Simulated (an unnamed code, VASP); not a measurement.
# Ni in VASP and in the unnamed code

The input INCAR:

```
SYSTEM = Ni
ALGO = Normal ; EDIFF = 1E-6
ENCUT = 600 ; GGA = PE
GGA_COMPAT = .FALSE. ; ISIF = 2
ISMEAR = 0 ; ISPIN = 2
LASPH = .TRUE. ; LCHARG = .TRUE.
LELF = .TRUE. ; LMAXMIX = 4
LORBIT = 11 ; LREAL = .FALSE.
LVHAR = .TRUE. ; LWAVE = .FALSE.
MAGMOM = 0.69 ; NBANDS = 15
NELM = 200 ; PREC = Accurate
SIGMA = 0.05
```

The input KPOINTS:

```
k-points
0
G
  10 10 10
  0 0 0
```

File POSCAR:

```
Ni
1.0
   -1.4028443891      1.4028443891      1.4028443891
    1.4028443891     -1.4028443891      1.4028443891
    1.4028443891      1.4028443891     -1.4028443891
Ni
1
Direct
    0.0000000000      0.0000000000      0.0000000000
```

Input for the unnamed code:

```yaml
crystal:
  lattice:
    - [-1.4028443891, 1.4028443891, 1.4028443891]
    - [1.4028443891, -1.4028443891, 1.4028443891]
    - [1.4028443891, 1.4028443891, -1.4028443891]
  atoms:
    - { symbol: Ni, position: [0.0, 0.0, 0.0], spin: 0.69 }
basis:
  ecutwfc: 420
  ecutrho_ratio: 4
kpoints:
  mp_grid: { grid: [10, 10, 10] }
hamiltonian:
  xc: pbe
scf:
  occupations: { method: gaussian, width: 0.05 }
output:
  forces: true
  stress: true
  eigenvalues: true
  populations: true
magnetization:
  spin_polarized: true
```

Alike in both runs: task single point; functional PBE; k mesh 10 × 10 × 10; occupations gaussian, width 0.05 eV; collinear spin.

|  | VASP | unnamed code |
| --- | --- | --- |
| version | VASP 6.6.1 | unnamed code |
| potentials or method | VASP PAW PBE potentials, release 64 (Ni) | scalar-relativistic, plane waves, PAW |
| plane-wave cutoff (eV) | 600 | 420 |
| valence electrons in the cell | 10 | 18 |

VASP gave:

| Quantity | Value |
| --- | --- |
| gap on the k mesh at the Fermi level (eV) | none |
| pressure (GPa) | -0.8 |
| net moment per atom (μB) | 0.59 |
| size of the moment on the site where the two differ most (μB) | 0.60 |

Problem. Estimate the unnamed code's values.

Solution. gap on the k mesh at the Fermi level (eV): none; pressure (GPa): -0.5; net moment per atom (μB): 0.61; size of the moment on the site where the two differ most (μB): 0.64.

Site moments also hang on the region over which each program counts them. A gap of «none» marks a metal or a gap that the smearing closes. VASP's potentials hold 10 valence electrons a cell and the unnamed code's 18, so a difference there can come from the potentials and not from the codes.
